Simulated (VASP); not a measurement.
# Mg3AsPb (Pm-3m) in VASP: further runs, part 2 of 2

VASP 6.6.1. Earlier steps stand in the parts before.

## 3. Single point, PBE

This run uses another cell than the first one, of 26.05 Å³/atom.

INCAR

```
SYSTEM = Mg3AsPb
  PREC = Accurate
  ENCUT = 520
  EDIFF = 1E-6
  ISMEAR = 0
  SIGMA = 0.1
  LREAL = .False.
  LASPH = .True.
  NELM = 80
  ALGO = Normal
  ISIF = 2
  LWAVE = .False.
  LCHARG = .False.
  GGA = PE
  NBANDS = 20
```

KPOINTS

```
Automatic mesh
0
Gamma
  8 8 8
  0 0 0
```

POSCAR

```
Mg3AsPb
1.0
    5.0692475291      0.0000000000      0.0000000000
    0.0000000000      5.0692475291      0.0000000000
    0.0000000000      0.0000000000      5.0692475291
Mg As Pb
3 1 1
Direct
    0.5000000000      0.0000000000      0.0000000000
    0.0000000000      0.5000000000      0.0000000000
    0.0000000000      0.0000000000      0.5000000000
    0.0000000000      0.0000000000      0.0000000000
    0.5000000000      0.5000000000      0.5000000000
```

Potentials or basis: VASP PAW PBE potentials, release 64 (Mg, As, Pb_d).

On the command line:

```
cat potpaw_PBE.64/Mg/POTCAR potpaw_PBE.64/As/POTCAR potpaw_PBE.64/Pb_d/POTCAR > POTCAR
mpirun -np 1 vasp_std > vasp.out
```

OUTCAR:

```text
SYSTEM = Mg3AsPb
   PREC = Accurate
   ENCUT = 520
   EDIFF = 1E-6
   ISMEAR = 0
   LREAL = .False.
   LASPH = .True.
   NELM = 80
   ISIF = 2
   GGA = PE

 ion  position               nearest neighbor table
   1  0.500  0.000  0.000-   4 2.53   4 2.53   2 3.58   5 3.58   3 3.58   5 3.58   2 3.58   5 3.58
                             5 3.58   2 3.58   3 3.58   3 3.58   3 3.58   2 3.58
   2  0.000  0.500  0.000-   4 2.53   4 2.53   1 3.58   5 3.58   3 3.58   5 3.58   1 3.58   3 3.58
                             3 3.58   3 3.58   1 3.58   5 3.58   5 3.58   1 3.58
   3  0.000  0.000  0.500-   4 2.53   4 2.53   1 3.58   5 3.58   1 3.58   2 3.58   2 3.58   2 3.58
                             5 3.58   2 3.58   1 3.58   5 3.58   1 3.58   5 3.58
   4  0.000  0.000  0.000-   1 2.53   2 2.53   3 2.53   3 2.53   2 2.53   1 2.53
   5  0.500  0.500  0.500-   1 3.58   2 3.58   3 3.58   1 3.58   2 3.58   1 3.58   3 3.58   1 3.58
                             2 3.58   3 3.58   2 3.58   3 3.58

  LATTYP: Found a simple cubic cell.
 ALAT       =     5.0692475291

  Lattice vectors:

 A1 = (   5.0692475291,   0.0000000000,   0.0000000000)
 A2 = (   0.0000000000,   5.0692475291,   0.0000000000)
 A3 = (   0.0000000000,   0.0000000000,   5.0692475291)

Analysis of symmetry for initial positions (statically):
=====================================================================
 Subroutine PRICEL returns:
 Original cell was already a primitive cell.

 Routine SETGRP: Setting up the symmetry group for a
 simple cubic supercell.

 Subroutine GETGRP returns: Found 48 space group operations
 (whereof 48 operations were pure point group operations)
 out of a pool of 48 trial point group operations.

The static configuration has the point symmetry O_h .

Analysis of symmetry for dynamics (positions and initial velocities):
=====================================================================
 Subroutine PRICEL returns:
 Original cell was already a primitive cell.

 Routine SETGRP: Setting up the symmetry group for a
 simple cubic supercell.

 Subroutine GETGRP returns: Found 48 space group operations
 (whereof 48 operations were pure point group operations)
 out of a pool of 48 trial point group operations.

The dynamic configuration has the point symmetry O_h .

 Subroutine INISYM returns: Found 48 space group operations
 (whereof 48 operations are pure point group operations),
 and found     1 'primitive' translations

----------------------------------------------------------------------------------------

                                     Primitive cell

  volume of cell :     130.2658

  direct lattice vectors                    reciprocal lattice vectors
     5.069247529  0.000000000  0.000000000     0.197267937  0.000000000  0.000000000
     0.000000000  5.069247529  0.000000000     0.000000000  0.197267937  0.000000000
     0.000000000  0.000000000  5.069247529     0.000000000  0.000000000  0.197267937

  length of vectors
     5.069247529  5.069247529  5.069247529     0.197267937  0.197267937  0.197267937

  position of ions in fractional coordinates (direct lattice)
     0.500000000  0.000000000  0.000000000
     0.000000000  0.500000000  0.000000000
     0.000000000  0.000000000  0.500000000
     0.000000000  0.000000000  0.000000000
     0.500000000  0.500000000  0.500000000

  ion indices of the primitive-cell ions
   primitive index   ion index
                 1           1
                 2           2
                 3           3
                 4           4
                 5           5
[... 51 lines left out ...]
  0.375000  0.375000  0.125000     24.000000
  0.500000  0.375000  0.125000     24.000000
 [... further k-points ...]
   k-points           NKPTS =     35   k-points in BZ     NKDIM =     35   number of bands    NBANDS=     20
   number of dos      NEDOS =    301   number of ions     NIONS =      5
   total plane-waves  NPLWV =  64000
   dimension x,y,z NGX =    40 NGY =   40 NGZ =   40
   dimension x,y,z NGXF=    80 NGYF=   80 NGZF=   80
   ions per type =               3   1   1
   NGX,Y,Z   is equivalent  to a cutoff of  13.12, 13.12, 13.12 a.u.
   NGXF,Y,Z  is equivalent  to a cutoff of  26.24, 26.24, 26.24 a.u.
 SYSTEM =  Mg3AsPb
   PREC   = accura    normal or accurate (medium, high low for compatibility)
   ISTART =      0    job   : 0-new  1-cont  2-samecut
   ICHARG =      2    charge: 1-file 2-atom 10-const
   ISPIN  =      1    spin polarized calculation?
   LNONCOLLINEAR =      F non collinear calculations
   LSORBIT =      F    spin-orbit coupling
   LASPH  =      T    aspherical Exc in radial PAW
   ENCUT  =  520.0 eV  38.22 Ry    6.18 a.u.   9.43  9.43  9.43*2*pi/ulx,y,z
   NELM   =     80;   NELMIN=  2; NELMDL= -5     # of ELM steps
   EDIFF  = 0.1E-05   stopping-criterion for ELM
   LREAL  =      F    real-space projection
   EDIFFG = 0.1E-04   stopping-criterion for IOM
   NSW    =      0    number of steps for IOM
   IBRION =     -1    ionic relax: 0-MD 1-quasi-New 2-CG
   NFREE  =      0    steps in history (QN), initial steepest desc. (CG)
   ISIF   =      2    stress and relaxation
   ISYM   =      2    0-nonsym 1-usesym 2-fastsym
   POTIM  = 0.5000    time-step for ionic-motion
   TEBEG  =    0.0;   TEEND  =   0.0 temperature during run
   PSTRESS=    0.0 pullay stress
   NELECT =      25.0000    total number of electrons
   NUPDOWN=      -1.0000    fix difference up-down
   EMIN   =  10.00;   EMAX   =-10.00  energy-range for DOS
   EFERMI =   0.00;   METHOD = LEGACY
   ISMEAR =     0;   SIGMA  =   0.10  broadening in eV -4-tet -1-fermi 0-gaus
   EFERMI_NEDOS =   21; number of points for ismear=-14 and -15
   IALGO  =     38    algorithm
   IMIX   =      4    mixing-type and parameters
     AMIX     =   0.40;   BMIX     =  1.00
     AMIX_MAG =   1.60;   BMIX_MAG =  1.00
  volume/ion in A,a.u.               =      26.05       175.82
  Fermi-wavevector in a.u.,A,eV,Ry     =   0.944303  1.784474 12.132424  0.891708
  Thomas-Fermi vector in A             =   2.072095
   LORBIT       =      0    0 simple, 1 ext, 2 COOP (PROOUT), +10 PAW based schemes
   GGA     = PE    functional components
   LHFCALC =     F    Hartree Fock is set to
   AEXX    =    0.0000 exact exchange contribution
   IVDW    =     0    specifies the selected vdW correction
   LEPSILON=     F    determine dielectric tensor
   LRPA    =     F    only Hartree local field effects (RPA)
 non-spin polarized calculation
 Gauss-broadening in eV      SIGMA  =   0.10
  energy-cutoff  :      520.00
  volume of cell :      130.27
 maximum number of plane-waves:      3544
 NGX is ok and might be reduce to    40

 number of electron      25.0000005 magnetization

 Free energy of the ion-electron system (eV)
  ---------------------------------------------------
  ext. energy  EPLUGINS =         0.00000000
  ---------------------------------------------------
  free energy    TOTEN  =       -13.08571090 eV

  energy without entropy =      -13.06823483  energy(sigma->0) =      -13.07697286

 E-fermi :   3.7384     XC(G=0):  -8.7896

 val. band max:        3.7170637818   @ k =   0.1250   0.0000   0.0000
 cond. band min:       3.7517637435   @ k =   0.5000   0.2500   0.0000
 fundamental gap:      0.0346999617
 Fermi energy:         3.7383546859

 k-point     1 :       0.0000    0.0000    0.0000
  band No.  band energies     occupation
      1     -12.6730      2.00000
      2     -12.6730      2.00000
      3     -12.6730      2.00000
      4     -12.6684      2.00000
      5     -12.6684      2.00000
      6      -8.0714      2.00000
[... 541 lines left out ...]
     19       8.6389      0.00000
     20       9.2724      0.00000

 [... further k-points ...]

------------------------ aborting loop because EDIFF is reached ----------------------------------------

  FORCE on cell =-STRESS in cart. coord.  units (eV):
  Direction    XX          YY          ZZ          XY          YZ          ZX
  --------------------------------------------------------------------------------------
  -------------------------------------------------------------------------------------
  Total        0.0196662      0.0196662      0.0196662      0.0000000      0.0000000      0.0000000
  in kB        0.2418802      0.2418802      0.2418802      0.0000000      0.0000000      0.0000000
  external PRESSURE =       0.2418802 kB  Pullay stress =       0.0000000 kB

 VOLUME and BASIS-vectors are now :
 -----------------------------------------------------------------------------
  energy-cutoff  :      520.00
  volume of cell :      130.27
      direct lattice vectors                 reciprocal lattice vectors
     5.069247529  0.000000000  0.000000000     0.197267937  0.000000000  0.000000000
     0.000000000  5.069247529  0.000000000     0.000000000  0.197267937  0.000000000
     0.000000000  0.000000000  5.069247529     0.000000000  0.000000000  0.197267937

 POSITION                                       TOTAL-FORCE (eV/Angst)
 -----------------------------------------------------------------------------------
      2.53462      0.00000      0.00000         0.000000      0.000000      0.000000
      0.00000      2.53462      0.00000         0.000000      0.000000      0.000000
      0.00000      0.00000      2.53462         0.000000      0.000000      0.000000
      0.00000      0.00000      0.00000         0.000000      0.000000      0.000000
      2.53462      2.53462      2.53462         0.000000      0.000000      0.000000
 -----------------------------------------------------------------------------------
    total drift:                               -0.000000      0.000000     -0.000000

  FREE ENERGIE OF THE ION-ELECTRON SYSTEM (eV)
  ---------------------------------------------------
  free  energy   TOTEN  =       -13.0857109000 eV

  energy  without entropy=      -13.0682348271  energy(sigma->0) =      -13.07697286
```

It took 60 s on 1 thread of Intel Xeon Platinum 8488C (Sapphire Rapids), shared host; peak memory 0.3 GiB.

What came out:

```yaml
Free_energy: -13.0857 eV
Pressure: 0.0 GPa
Band_gap_on_the_k_mesh: zero (an odd number of electrons rules out a gap without spin polarisation)
```

Levels at points of the mesh, in eV from the Fermi level:
```tsv
k point	band 9	band 10	band 11	band 12	band 13	band 14	band 15	band 16	band 17	band 18
(0.00, 0.00, 0.00)	-3.70	-3.70	-0.10	-0.10	0.13	0.69	0.69	0.69	4.37	4.37
(0.50, 0.00, 0.00)	-3.35	-3.35	-2.75	-0.32	-0.32	0.80	1.92	3.19	4.34	4.34
(0.50, 0.50, 0.00)	-5.11	-3.19	-0.29	-0.29	0.07	0.61	0.82	2.02	2.02	4.90
(0.50, 0.50, 0.50)	-4.51	-4.51	-2.33	-2.33	-2.33	3.78	3.78	3.78	5.65	6.13
```

Caveat: spin-orbit coupling is left out, which moves the levels of the heavy elements.

## 4. Relaxation of cell and atoms, PBE

This run uses another cell than the first one, of 25.97 Å³/atom.

INCAR

```
PREC = Accurate ; ENCUT = 600
EDIFF = 1E-6 ; ISMEAR = 0
SIGMA = 0.1 ; LREAL = F
LASPH = T ; NELM = 60
ALGO = Fast ; ISIF = 3
LWAVE = F ; LCHARG = F
GGA = PE ; IBRION = 2
NSW = 100 ; EDIFFG = -0.01
```

KPOINTS

```
Automatic mesh
0
Gamma
  8 8 8
```

POSCAR, as its differences from that of step 3:

```diff
@@ -2,5 +2,5 @@
 1.0
-    5.0692475291      0.0000000000      0.0000000000
-    0.0000000000      5.0692475291      0.0000000000
-    0.0000000000      0.0000000000      5.0692475291
+    5.0637416909      0.0000000000      0.0000000000
+    0.0000000000      5.0637416909      0.0000000000
+    0.0000000000      0.0000000000      5.0637416909
 Mg As Pb
```

Potentials or basis: VASP PAW PBE potentials, release 64 (Mg, As, Pb_d).

On the command line:

```
cat potpaw_PBE.64/Mg/POTCAR potpaw_PBE.64/As/POTCAR potpaw_PBE.64/Pb_d/POTCAR > POTCAR
mpirun -np 1 vasp_std > vasp.out
```

OUTCAR:

```text
PREC = Accurate
   ENCUT = 600
   EDIFF = 1E-6
   ISMEAR = 0
   LREAL = F
   LASPH = T
   NELM = 60
   ISIF = 3
   GGA = PE
   IBRION = 2
   NSW = 100
   EDIFFG = -0.01

 ion  position               nearest neighbor table
   1  0.500  0.000  0.000-   4 2.53   4 2.53   2 3.58   5 3.58   3 3.58   5 3.58   2 3.58   5 3.58
                             5 3.58   2 3.58   3 3.58   3 3.58   3 3.58   2 3.58
   2  0.000  0.500  0.000-   4 2.53   4 2.53   1 3.58   5 3.58   3 3.58   5 3.58   1 3.58   3 3.58
                             3 3.58   3 3.58   1 3.58   5 3.58   5 3.58   1 3.58
   3  0.000  0.000  0.500-   4 2.53   4 2.53   1 3.58   5 3.58   1 3.58   2 3.58   2 3.58   2 3.58
                             5 3.58   2 3.58   1 3.58   5 3.58   1 3.58   5 3.58
   4  0.000  0.000  0.000-   1 2.53   2 2.53   3 2.53   3 2.53   2 2.53   1 2.53
   5  0.500  0.500  0.500-   1 3.58   2 3.58   3 3.58   1 3.58   2 3.58   1 3.58   3 3.58   1 3.58
                             2 3.58   3 3.58   2 3.58   3 3.58

  LATTYP: Found a simple cubic cell.
 ALAT       =     5.0637416909

  Lattice vectors:

 A1 = (   5.0637416909,   0.0000000000,   0.0000000000)
 A2 = (   0.0000000000,   5.0637416909,   0.0000000000)
 A3 = (   0.0000000000,   0.0000000000,   5.0637416909)

Analysis of symmetry for initial positions (statically):
[... 241 lines left out ...]
      3     -12.6769      2.00000
      4     -12.6723      2.00000
      5     -12.6723      2.00000
      6      -8.0708      2.00000
[... 433 lines left out ...]
      3     -12.6790      2.00000
      4     -12.6674      2.00000
      5     -12.6616      2.00000
      6      -7.7305      2.00000
[... 8 lines left out ...]
     15       5.4752      0.00000
     16       6.1886      0.00000

 [... further k-points ...]

------------------------ aborting loop because EDIFF is reached ----------------------------------------

  FORCE on cell =-STRESS in cart. coord.  units (eV):
  Direction    XX          YY          ZZ          XY          YZ          ZX
  --------------------------------------------------------------------------------------
  -------------------------------------------------------------------------------------
  Total        0.0405596      0.0405596      0.0405596     -0.0000000     -0.0000000      0.0000000
  in kB        0.4987570      0.4987570      0.4987570     -0.0000000     -0.0000000      0.0000000
  external PRESSURE =       0.4987570 kB  Pullay stress =       0.0000000 kB

 VOLUME and BASIS-vectors are now :
 -----------------------------------------------------------------------------
  energy-cutoff  :      600.00
  volume of cell :      130.29
      direct lattice vectors                 reciprocal lattice vectors
     5.069576162  0.000000000  0.000000000     0.197255149 -0.000000000  0.000000000
     0.000000000  5.069576162  0.000000000    -0.000000000  0.197255149 -0.000000000
     0.000000000  0.000000000  5.069576162    -0.000000000 -0.000000000  0.197255149

 POSITION                                       TOTAL-FORCE (eV/Angst)
 -----------------------------------------------------------------------------------
      2.53479      0.00000      0.00000        -0.000000      0.000000      0.000000
      0.00000      2.53479      0.00000        -0.000000      0.000000      0.000000
      0.00000      0.00000      2.53479        -0.000000      0.000000      0.000000
      0.00000      0.00000      0.00000        -0.000000      0.000000      0.000000
      2.53479      2.53479      2.53479         0.000000     -0.000000      0.000000
 -----------------------------------------------------------------------------------
    total drift:                               -0.000000      0.000000     -0.000000

  FREE ENERGIE OF THE ION-ELECTRON SYSTEM (eV)
  ---------------------------------------------------
  free  energy   TOTEN  =       -13.0859701133 eV

  energy  without entropy=      -13.0684859178  energy(sigma->0) =      -13.07722802

 reached required accuracy - stopping structural energy minimisation
```

OSZICAR:

```text
N       E                     dE             d eps       ncg     rms          rms(c)
DAV:   1     0.166774461828E+03    0.16677E+03   -0.11176E+04  1120   0.149E+03
DAV:   2     0.150440168023E+01   -0.16527E+03   -0.16333E+03  1168   0.314E+02
DAV:   3    -0.135278979136E+02   -0.15032E+02   -0.14763E+02  1496   0.930E+01
[... 16 lines left out ...]
RMM:   3    -0.130859576589E+02    0.26786E-03   -0.18732E-03  1233   0.478E-01    0.121E-02
RMM:   4    -0.130859637819E+02   -0.61230E-05   -0.29295E-04  1272   0.191E-01    0.679E-03
RMM:   5    -0.130859701341E+02   -0.63522E-05   -0.87043E-05  1268   0.994E-02    0.928E-03
RMM:   6    -0.130859691901E+02    0.94395E-06   -0.19631E-05  1057   0.696E-02    0.381E-03
RMM:   7    -0.130859701133E+02   -0.92313E-06   -0.60670E-06   918   0.376E-02
   2 F= -.13085970E+02 E0= -.13077228E+02  d E =-.246796E-03
```

CONTCAR:

```text
Mg3AsPb
   1.00000000000000
     5.0695761622878583    0.0000000000000000    0.0000000000000000
     0.0000000000000000    5.0695761622878583    0.0000000000000000
     0.0000000000000000    0.0000000000000000    5.0695761622878583
  Mg              As              Pb
     3     1     1
Direct
     0.5000000000000000    0.0000000000000000    0.0000000000000000
     0.0000000000000000    0.5000000000000000    0.0000000000000000
     0.0000000000000000    0.0000000000000000    0.5000000000000000
     0.0000000000000000    0.0000000000000000    0.0000000000000000
     0.5000000000000000    0.5000000000000000    0.5000000000000000

  0.00000000E+00  0.00000000E+00  0.00000000E+00
  0.00000000E+00  0.00000000E+00  0.00000000E+00
  0.00000000E+00  0.00000000E+00  0.00000000E+00
  0.00000000E+00  0.00000000E+00  0.00000000E+00
  0.00000000E+00  0.00000000E+00  0.00000000E+00
```

Run time: 92 s. Hardware: 1 thread of Intel Xeon Platinum 8488C (Sapphire Rapids), shared host; peak memory 0.32 GiB.

What came out:

```yaml
Free_energy: -13.0860 eV
Relaxed_volume: 26.06 Å³/atom
Relaxed_cell: a = 5.070 Å, b = 5.070 Å, c = 5.070 Å, α = 90.00°, β = 90.00°, γ = 90.00°
Space_group_after_relaxing_to_0.1_Å: Pm-3m (No. 221)
Energy_gained_by_relaxing: 0.0 meV/atom
Ionic_steps: 2
Pressure_after_relaxing: 0.0 GPa
Band_gap_on_the_k_mesh: zero (an odd number of electrons rules out a gap without spin polarisation)
```

Step by step:
| step | energy change (eV) | largest force (eV/Å) | pressure (GPa) | volume (Å³) |
| --- | --- | --- | --- | --- |
| 1 | 0.0000 | 0.0000 | 0.15 | 129.84 |
| 2 | -0.0002 | 0.0000 | 0.05 | 130.29 |

Final structure:
```cif
data_structure
_symmetry_space_group_name_H-M 'P 1'
_symmetry_Int_Tables_number 1
_cell_length_a 5.0696
_cell_length_b 5.0696
_cell_length_c 5.0696
_cell_angle_alpha 90.000
_cell_angle_beta 90.000
_cell_angle_gamma 90.000
_cell_volume 130.29
loop_
_atom_site_label
_atom_site_type_symbol
_atom_site_fract_x
_atom_site_fract_y
_atom_site_fract_z
_atom_site_occupancy
Mg1 Mg 0.50000 0.00000 0.00000 1
Mg2 Mg 0.00000 0.50000 0.00000 1
Mg3 Mg 0.00000 0.00000 0.50000 1
As1 As 0.00000 0.00000 0.00000 1
Pb1 Pb 0.50000 0.50000 0.50000 1
```

Caveat: spin-orbit coupling is left out, which moves the levels of the heavy elements.

## 5. Overview

```csv
task,cell,k mesh,cutoff (eV),gap on the mesh (eV),pressure (GPa),relaxed volume (Å³/atom)
relaxation of cell and atoms,"relaxed from a = 5.043 Å, 5 atoms",4 × 4 × 4,600,none,0.1,26.03
single point,"a = 5.069 Å, 5 atoms",8 × 8 × 8,520,none,0.0,-
relaxation of cell and atoms,"relaxed from a = 5.064 Å, 5 atoms",8 × 8 × 8,600,none,0.0,26.06
```

Alike in all rows: level PBE; potentials or basis VASP PAW PBE potentials, release 64 (Mg, As, Pb_d); no spin polarisation; smearing gaussian 0.1 eV.

Caveats: spin-orbit coupling is left out, which moves the levels of the heavy elements.

Absolute energies hang on the potentials; compare differences alone.

The gap in the log of VASP goes by the Fermi energy; the results here count the filled bands.